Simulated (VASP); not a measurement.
The system is RaSe.

```
Ra Se
1.0
     0.00000    3.76453    3.76453
     3.76453    0.00000    3.76453
     3.76453    3.76453    0.00000
Ra Se
1 1
Direct
  0.00000 0.00000 0.00000
  0.25000 0.25000 0.25000
```

Base run:

* Program: VASP 6.6.1
* Functional: r2SCAN
* Potentials or basis: VASP PAW PBE potentials, release 64 (Ra_sv, Se)
* Cutoff: 550 eV
* k mesh: 8 × 8 × 8
* Occupations: gaussian, width 0.05 eV
* Spin: no spin polarisation

Its results: band gap on the k mesh 2.32 eV (least direct gap 2.93 eV); pressure -0.1 GPa.

Q: The run is repeated on the same cell with these changes: functional from r2SCAN to PBEsol; cutoff from 550 eV to 500 eV. What comes out?

A: Band gap on the k mesh 1.87 eV (least direct gap 2.50 eV); pressure -1.0 GPa.

Caveats: the PAW data sets were made with another functional, which shifts forces and pressure a little; spin-orbit coupling is left out, which moves the levels of the heavy elements.

A k mesh can miss the band edges.

Wall time of the runs with 2 atoms in the input: PBEsol single point, 2.7 min; r2SCAN single point, 9.4 min. They ran on one MPI rank of Intel Xeon 8259CL. Launch command: `mpirun -np 1 vasp_std > vasp.out`. Each time covers all that its run computed. The hosts were shared with other jobs.
